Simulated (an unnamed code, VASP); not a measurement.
# One calculation of K3RuW, two programs

The input INCAR:

```
SYSTEM = K3RuW
PREC = Accurate
ENCUT = 500
EDIFF = 1E-7
ISMEAR = 0
SIGMA = 0.2
LREAL = .FALSE.
LASPH = .TRUE.
NELM = 120
ALGO = Normal
ISIF = 3
LWAVE = .FALSE.
LCHARG = .FALSE.
GGA = PE
IBRION = 2
NSW = 36
EDIFFG = -0.08
GGA_COMPAT = .FALSE.
NELMIN = 4
```

File KPOINTS:

```
Automatic mesh
0
G
  3 3 3
  0 0 0
```

Contents of POSCAR:

```
K3RuW
1.0
    5.4754485500      0.0000000000      0.0000000000
    0.0000000000      5.4754485500      0.0000000000
    0.0000000000      0.0000000000      5.4754485500
K Ru W
3 1 1
Direct
    0.0000000000      0.5000000000      0.5000000000
    0.5000000000      0.0000000000      0.5000000000
    0.5000000000      0.5000000000      0.0000000000
    0.0000000000      0.0000000000      0.0000000000
    0.5000000000      0.5000000000      0.5000000000
```

Input for the unnamed code:

```yaml
crystal:
  lattice:
    - [5.47544855, 0.0, 0.0]
    - [0.0, 5.47544855, 0.0]
    - [0.0, 0.0, 5.47544855]
  atoms:
    - { symbol: K, position: [0.0, 0.5, 0.5] }
    - { symbol: K, position: [0.5, 0.0, 0.5] }
    - { symbol: K, position: [0.5, 0.5, 0.0] }
    - { symbol: Ru, position: [0.0, 0.0, 0.0] }
    - { symbol: W, position: [0.5, 0.5, 0.5] }
basis:
  ecutwfc: 420
kpoints:
  mp_grid: { grid: [3, 3, 3] }
hamiltonian:
  xc: pbe
scf:
  occupations: { method: gaussian, width: 0.2 }
  lower_state_search: "off"
output:
  forces: true
  stress: true
  eigenvalues: true
relax:
  adjacent_minimum: "off"
  f_tol: 0.08
  max_steps: 16
  cell: { stress_tol: 0.8 }
```

Alike in both runs: task relaxation of cell and atoms; functional PBE; k mesh 3 × 3 × 3; occupations gaussian, width 0.2 eV; no spin polarisation.

|  | VASP | unnamed code |
| --- | --- | --- |
| version | VASP 6.6.1 | unnamed code |
| potentials or method | VASP PAW PBE potentials, release 64 (K_sv, Ru_pv, W_sv) | scalar-relativistic, plane waves, PAW |
| plane-wave cutoff (eV) | 500 | 420 |
| valence electrons in the cell | 55 | 57 |

```tsv
	VASP	unnamed code	unnamed code less VASP
gap on the k mesh at the Fermi level, each at its own relaxed structure (eV)	none	none	-
relaxed volume (Å³/atom)	46.13	45.12	-1.012
relaxed length of the cell vector where the two differ most in proportion (Å)	6.133	6.088	-0.0452
```

A gap of «none» marks a metal or a gap that the smearing closes. VASP's potentials hold 55 valence electrons a cell and the unnamed code's 57, so a difference there can come from the potentials and not from the codes.

The k mesh is coarse, so the values compare programs but aren't converged. Neither program's run includes spin-orbit coupling. Noted on VASP's run: the volume moved by over 15 %.

How long it took:

- unnamed code: 7 s of wall time on 1 thread of an Intel Xeon 6975P-C (Granite Rapids), started by `dft run input.yaml --threads 1 --pin off --max-ram 2560MiB --backend cpu --events-out ev --progress --plain --runs-dir out`.

Each run was timed once on a host shared with other jobs, which can slow it. The unnamed code's time covers its whole relaxation, of 5 steps. The unnamed code was a development build.
